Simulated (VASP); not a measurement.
# CuO in VASP: a series of runs, part 2 of 2

VASP 6.6.1.

## 4. Single point, PBE (11.42 Å³/atom)

This run uses another cell than the first one, of 11.42 Å³/atom.

INCAR reads:

```
SYSTEM = CuO
PREC = Accurate ; ENCUT = 520
EDIFF = 1E-7 ; ISMEAR = 0
SIGMA = 0.05 ; LREAL = .FALSE.
LASPH = .TRUE. ; NELM = 80
ALGO = Normal ; ISIF = 2
LWAVE = .FALSE. ; LCHARG = .TRUE.
GGA = PE ; LELF = .TRUE.
LVHAR = .TRUE. ; NBANDS = 25
```

KPOINTS reads:

```
Automatic mesh
0
G
  12 12 8
  0 0 0
```

POSCAR reads:

```
CuO
1.0
    2.0988117164     -2.1023321131      0.1645677587
    2.0988117164      2.1023321131      0.1645677587
   -0.4036326605      0.0000000000      5.1448881392
Cu O
2 2
Direct
    0.0000000000      0.5000000000      0.0000000000
    0.5000000000      0.0000000000      0.5000000000
    0.5000088000      0.4999912000      0.2500000000
    0.4999912000      0.5000088000      0.7500000000
```

Potentials or basis: VASP PAW PBE potentials, release 64 (Cu, O).

The run is started by

```console
> cat potpaw_PBE.64/Cu/POTCAR potpaw_PBE.64/O/POTCAR > POTCAR
> mpirun -np 1 vasp_std > vasp.out
```

OUTCAR:

```text
SYSTEM = CuO
   PREC = Accurate
   ENCUT = 520
   EDIFF = 1E-7
   ISMEAR = 0
   LREAL = .FALSE.
   LASPH = .TRUE.
   NELM = 80
   ISIF = 2
   GGA = PE

 ion  position               nearest neighbor table
   1  0.000  0.500  0.000-   3 1.97   4 1.97   4 1.97   3 1.97
   2  0.500  0.000  0.500-   4 1.97   3 1.97   4 1.97   3 1.97
   3  0.500  0.500  0.250-   2 1.97   1 1.97   2 1.97   1 1.97
   4  0.500  0.500  0.750-   1 1.97   2 1.97   2 1.97   1 1.97

  LATTYP: Found a base centered monoclinic cell.
 ALAT       =     4.2105074127
 B/A-ratio  =     0.9986122370
 C/A-ratio  =     1.2256710347
 COS(beta)  =    -0.0000429144

  Lattice vectors:

 A1 = (   2.0988117164,  -2.1023321131,   0.1645677587)
 A2 = (   2.0988117164,   2.1023321131,   0.1645677587)
 A3 = (  -0.4036326605,   0.0000000000,   5.1448881392)

Analysis of symmetry for initial positions (statically):
=====================================================================
 Subroutine PRICEL returns:
 Original cell was already a primitive cell.

 Routine SETGRP: Setting up the symmetry group for a
 base centered monoclinic supercell.

 Subroutine GETGRP returns: Found  4 space group operations
 (whereof  2 operations were pure point group operations)
 out of a pool of  4 trial point group operations.

The static configuration has the point symmetry S_2 .
 The point group associated with its full space group is C_2h.

Analysis of symmetry for dynamics (positions and initial velocities):
=====================================================================
 Subroutine PRICEL returns:
 Original cell was already a primitive cell.

 Routine SETGRP: Setting up the symmetry group for a
 base centered monoclinic supercell.

 Subroutine GETGRP returns: Found  4 space group operations
 (whereof  2 operations were pure point group operations)
 out of a pool of  4 trial point group operations.

The dynamic configuration has the point symmetry S_2 .
 The point group associated with its full space group is C_2h.

 Subroutine INISYM returns: Found  4 space group operations
[... 123 lines left out ...]
  Fermi-wavevector in a.u.,A,eV,Ry     =   1.483610  2.803616 29.947767  2.201099
  Thomas-Fermi vector in A             =   2.597250
   LORBIT       =      0    0 simple, 1 ext, 2 COOP (PROOUT), +10 PAW based schemes
   GGA     = PE    functional components
   LHFCALC =     F    Hartree Fock is set to
   AEXX    =    0.0000 exact exchange contribution
   IVDW    =     0    specifies the selected vdW correction
   LEPSILON=     F    determine dielectric tensor
   LRPA    =     F    only Hartree local field effects (RPA)
 non-spin polarized calculation
 Gauss-broadening in eV      SIGMA  =   0.05
  energy-cutoff  :      520.00
  volume of cell :       45.68
 maximum number of plane-waves:      1251
 NGX is ok and might be reduce to    24

 number of electron      34.0000024 magnetization

 Free energy of the ion-electron system (eV)
  ---------------------------------------------------
  ext. energy  EPLUGINS =         0.00000000
  ---------------------------------------------------
  free energy    TOTEN  =       -19.72749610 eV

  energy without entropy =      -19.72362675  energy(sigma->0) =      -19.72556142

 E-fermi :   4.5295     XC(G=0): -11.1461

 val. band max:        4.5277369382   @ k =  -0.2500   0.4167   0.3750
 cond. band min:       4.5304231921   @ k =  -0.4167   0.0833  -0.0000
 fundamental gap:      0.0026862539
 Fermi energy:         4.5295022788

 k-point     1 :       0.0000    0.0000    0.0000
  band No.  band energies     occupation
      1     -15.0317      2.00000
      2     -13.7642      2.00000
      3      -3.2908      2.00000
      4      -0.7267      2.00000
      5      -0.7238      2.00000
      6       0.9500      2.00000
[... 661 lines left out ...]
     24      17.2729      0.00000
     25      17.9137      0.00000

 [... further k-points ...]

------------------------ aborting loop because EDIFF is reached ----------------------------------------

  FORCE on cell =-STRESS in cart. coord.  units (eV):
  Direction    XX          YY          ZZ          XY          YZ          ZX
  --------------------------------------------------------------------------------------
  -------------------------------------------------------------------------------------
  Total       -0.5965782     -0.5902256     -0.5045822      0.0000000      0.0000000     -0.0070012
  in kB      -20.9234778    -20.7006759    -17.6969471      0.0000000      0.0000000     -0.2455484
  external PRESSURE =     -19.7737003 kB  Pullay stress =       0.0000000 kB

 VOLUME and BASIS-vectors are now :
 -----------------------------------------------------------------------------
  energy-cutoff  :      520.00
  volume of cell :       45.68
      direct lattice vectors                 reciprocal lattice vectors
     2.098811716 -2.102332113  0.164567759     0.236773526 -0.237831119  0.018575628
     2.098811716  2.102332113  0.164567759     0.236773526  0.237831119  0.018575628
    -0.403632661  0.000000000  5.144888139    -0.015147186  0.000000000  0.193179341

 POSITION                                       TOTAL-FORCE (eV/Angst)
 -----------------------------------------------------------------------------------
      1.04941      1.05117      0.08228        -0.000000      0.000000     -0.000000
      0.84759     -1.05117      2.65473        -0.000000     -0.000000     -0.000000
      1.99790     -0.00004      1.45079        -0.000000     -0.000042      0.000000
      1.79609      0.00004      4.02323         0.000000      0.000042     -0.000000
 -----------------------------------------------------------------------------------
    total drift:                                0.000000     -0.000000     -0.000000

  FREE ENERGIE OF THE ION-ELECTRON SYSTEM (eV)
  ---------------------------------------------------
  free  energy   TOTEN  =       -19.7274960971 eV

  energy  without entropy=      -19.7236267454  energy(sigma->0) =      -19.72556142
```

stdout:

```text
POSCAR found type information on POSCAR CuO
 POSCAR found :  2 types and       4 ions
 scaLAPACK will be used
 LDA part: xc-table for (Slater+PW92), standard interpolation
 POSCAR, INCAR and KPOINTS ok, starting setup
 FFT: planning ... GRIDC
 FFT: planning ... GRID_SOFT
 FFT: planning ... GRID
 WAVECAR not read
 entering main loop
```

Wall time 2.3 min (1 thread of Intel Xeon 6975P-C (Granite Rapids), shared host); peak memory 0.39 GiB.

What came out:

- Free energy: -19.7275 eV
- Pressure: -2.0 GPa
- Band gap on the k mesh: zero (bands 17 and 18 overlap by 1.19 eV)

Stress tensor (GPa, compression positive):
```
-2.09  0.00 -0.02
 0.00 -2.07  0.00
-0.02  0.00 -1.77
```

Caveat: semilocal functionals often make such compounds metallic where correlation or magnetic order opens a gap, which also shifts bond lengths. With open d or f shells a metallic result of PBE can be an artefact of self-interaction; +U or a hybrid may open a gap.

## 5. Single point, PBE (11.64 Å³/atom)

This run uses another cell than the first one, of 11.64 Å³/atom.

INCAR reads:

```
SYSTEM = CuO
PREC = Accurate ; ENCUT = 520
EDIFF = 1E-6 ; ISMEAR = 0
SIGMA = 0.05 ; LREAL = .False.
LASPH = .True. ; NELM = 100
ALGO = Normal ; ISIF = 2
LWAVE = .False. ; LCHARG = .False.
GGA = PE ; NBANDS = 25
```

KPOINTS reads:

```
regular mesh
0
Gamma
  12 12 8
  0 0 0
```

POSCAR reads:

```
CuO
1.0
    2.1166707913     -2.1216469132      0.1659856313
    2.1166707913      2.1216469132      0.1659856313
   -0.4043181598      0.0000000000      5.1541549857
Cu O
2 2
Direct
    0.0000000000      0.5000000000      0.0000000000
    0.5000000000      0.0000000000      0.5000000000
    0.5000052524      0.4999947476      0.2500000000
    0.4999947476      0.5000052524      0.7500000000
```

The run is started by

```console
> cat potpaw_PBE.64/Cu/POTCAR potpaw_PBE.64/O/POTCAR > POTCAR
> mpirun -np 1 vasp_std > vasp.out
```

It took 4 min on 1 thread of Intel Xeon 6975P-C (Granite Rapids), shared host; peak memory 0.6 GiB.

It converged, with:

- Free energy: -19.7105 eV
- Pressure: -4.3 GPa
- Band gap on the k mesh: zero (bands 17 and 18 overlap by 1.19 eV)

Stress tensor (GPa, compression positive):
```
-4.43  0.00 -0.02
 0.00 -4.42  0.00
-0.02  0.00 -4.15
```

Levels at points of the mesh, in eV from the Fermi level:
```tsv
k point	band 15	band 16	band 17	band 18	band 19	band 20
(0.00, 0.00, 0.00)	-2.17	-1.77	0.65	0.65	1.29	6.02
(0.50, 0.00, 0.00)	-1.51	-1.43	0.21	0.47	3.89	5.67
(0.00, 0.50, 0.00)	-1.51	-1.43	0.21	0.47	3.89	5.67
(0.50, 0.50, 0.00)	-1.59	-1.17	-1.17	1.06	2.25	7.23
(0.00, 0.00, 0.50)	-1.49	-1.49	0.12	0.12	3.34	3.34
(0.50, 0.00, 0.50)	-1.93	-1.75	-0.22	0.65	4.39	5.72
(0.00, 0.50, 0.50)	-1.93	-1.75	-0.22	0.65	4.39	5.72
(0.50, 0.50, 0.50)	-1.38	-1.38	-0.54	-0.54	4.07	4.07
```

Caveat: the cell stands under tension; semilocal functionals often make such compounds metallic where correlation or magnetic order opens a gap, which also shifts bond lengths. With open d or f shells a metallic result of PBE can be an artefact of self-interaction; +U or a hybrid may open a gap.

## 6. Overview

| cell | gap on the mesh (eV) | pressure (GPa) |
| --- | --- | --- |
| a = 2.892, b = 2.892, c = 5.139 Å, angles 90.0, 90.0, 89.9°, 4 atoms | none | 6.8 |
| a = 2.921, b = 2.921, c = 5.144 Å, angles 90.0, 90.0, 89.9°, 4 atoms | none | 3.6 |
| a = 2.975, b = 2.975, c = 5.161 Å, angles 90.0, 90.0, 89.9°, 4 atoms | none | -2.0 |
| a = 3.002, b = 3.002, c = 5.170 Å, 4 atoms | none | -4.3 |

Alike in all rows: task single point; level PBE; potentials or basis VASP PAW PBE potentials, release 64 (Cu, O); no spin polarisation; k mesh 12 × 12 × 8; cutoff (eV) 520; smearing gaussian 0.05 eV.

Caveats: semilocal functionals often make such compounds metallic where correlation or magnetic order opens a gap, which also shifts bond lengths; the cell stands under pressure (at least some runs); the cell stands under tension (at least some runs).

Absolute energies hang on the potentials; compare differences alone.
